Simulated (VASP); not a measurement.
Input of a VASP 6.6.1 run:

Contents of INCAR:

```
SYSTEM = Sc3Cr
PREC = Accurate
ENCUT = 600
EDIFF = 1E-6
ISMEAR = 0
SIGMA = 0.1
LREAL = .False.
LASPH = .True.
NELM = 60
ALGO = Fast
ISIF = 3
LWAVE = .False.
LCHARG = .False.
GGA = PE
IBRION = 2
NSW = 80
EDIFFG = -0.01
```

File KPOINTS:

```
Automatic mesh
0
Gamma
  10 10 10
  0 0 0
```

File POSCAR:

```
Sc3Cr
1.0
    0.0000000000      3.4972568349      3.4972568349
    3.4972568349      0.0000000000      3.4972568349
    3.4972568349      3.4972568349      0.0000000000
Sc Cr
3 1
Direct
    0.2500000000      0.2500000000      0.2500000000
    0.7500000000      0.7500000000      0.7500000000
    0.5000000000      0.5000000000      0.5000000000
    0.0000000000      0.0000000000      0.0000000000
```

Potentials or basis: VASP PAW PBE potentials, release 64 (Sc_sv, Cr_pv).

Command:

```bash
$ cat potpaw_PBE.64/Sc_sv/POTCAR potpaw_PBE.64/Cr_pv/POTCAR > POTCAR
$ mpirun -np 1 vasp_std > vasp.out
```

(1) Predict the space group after relaxing (to 0.1 Å).

(2) What does it give for the relaxed volume?

Results:

(1) Fm-3m (No. 225).

(2) 19.89 Å³/atom.

Caveat: the run has no spin polarisation.

Time and hardware: the PBE cell relaxation behind this (4 atoms in its input) took 26 min of wall time on one MPI rank of Intel Xeon 8259CL. The host was shared, so the time is rough.
